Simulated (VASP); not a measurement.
Write the native input for VASP 6.6.1 that does the following.

| Property | Result |
| --- | --- |
| Task | single point |
| Functional | PBE |
| Potentials or basis | VASP PAW PBE potentials, release 64 (W_sv, O, Zn) |
| Cutoff | 520 eV |
| k mesh | 3 × 3 × 3 |
| Occupations | fermi-dirac, width 0.2585 eV |
| Spin | no spin polarisation |
| Dipole correction | no |
| Further INCAR settings | LREAL = Auto; ALGO = Normal; EDIFF = 1e-06; NBANDS = 90 |

The structure of ZnWO4 lies in POSCAR:

```
ZnWO4
1.0
    6.3295770000      0.1311510000     -0.0352210000
    0.1311510000      5.9276150000     -0.0312300000
   -0.0352210000     -0.0312300000      6.2590500000
W O Zn
3 12 3
Direct
    0.8770521500      0.5816329667      0.8678577254
    0.7043987352      0.6121184059      0.3726842439
    0.4095886279      0.0315150663      0.2107105198
    0.7090998625      0.4928980040      0.6815085801
    0.5132525630      0.1913855255      0.9857959620
    0.0685400026      0.3987034712      0.7165411855
    0.9782743816      0.7469298783      0.3822679352
    0.5367011861      0.3727859346      0.3951805647
    0.4169680217      0.7291934551      0.3708598895
    0.7069413854      0.7793945188      0.0528039781
    0.9812423737      0.8570718101      0.7797593368
    0.2102473259      0.2204715323      0.3437831616
    0.6315879285      0.9875118187      0.3977132804
    0.2733785648      0.8399502984      0.0200253223
    0.8499682649      0.3911838569      0.1064255223
    0.2952876066      0.4750097807      0.9930582546
    0.1449687441      0.1071577489      0.7639354735
    0.2006860729      0.5667682191      0.4259744502
```

One way to write it, as run:

INCAR

```
SYSTEM = ZnWO4
PREC     = Accurate       ! precision mode
ENCUT    = 520            ! plane-wave cutoff, eV
EDIFF    = 1E-6           ! SCF threshold, eV
ISMEAR   = -1             ! smearing method
SIGMA    = 0.2585         ! smearing width, eV
LREAL    = Auto         
LASPH    = .True.         ! aspherical terms in the spheres
NELM     = 100            ! most SCF steps
ALGO     = Normal         ! electronic algorithm
ISIF     = 2              ! what is computed and relaxed
LWAVE    = .False.        ! write WAVECAR
LCHARG   = .True.         ! write CHGCAR
GGA      = PE             ! functional
LELF     = .True.         ! ELF
LVHAR    = .True.       
NBANDS   = 90             ! bands
```

KPOINTS

```
regular mesh
0
Gamma
  3 3 3
  0 0 0
```

Potentials or basis: VASP PAW PBE potentials, release 64 (W_sv, O, Zn).

The run is started by

```bash
$ cat potpaw_PBE.64/W_sv/POTCAR potpaw_PBE.64/O/POTCAR potpaw_PBE.64/Zn/POTCAR > POTCAR
$ mpirun -np 1 vasp_std > vasp.out
```

Results of the run:

```yaml
Pressure: 10.9 GPa
Largest_force: 10.649 eV/Å
Band_gap_on_the_k_mesh: 0.83 eV
```

Caveat: the atoms stand as in a frame of molecular dynamics; so wide a smearing shifts energies and pressures; spin-orbit coupling is left out, which moves the levels of the heavy elements.

It took 13 min on 1 thread of Oxide Virtual Turin-like Processor, on a shared host, peak memory 0.38 GiB.
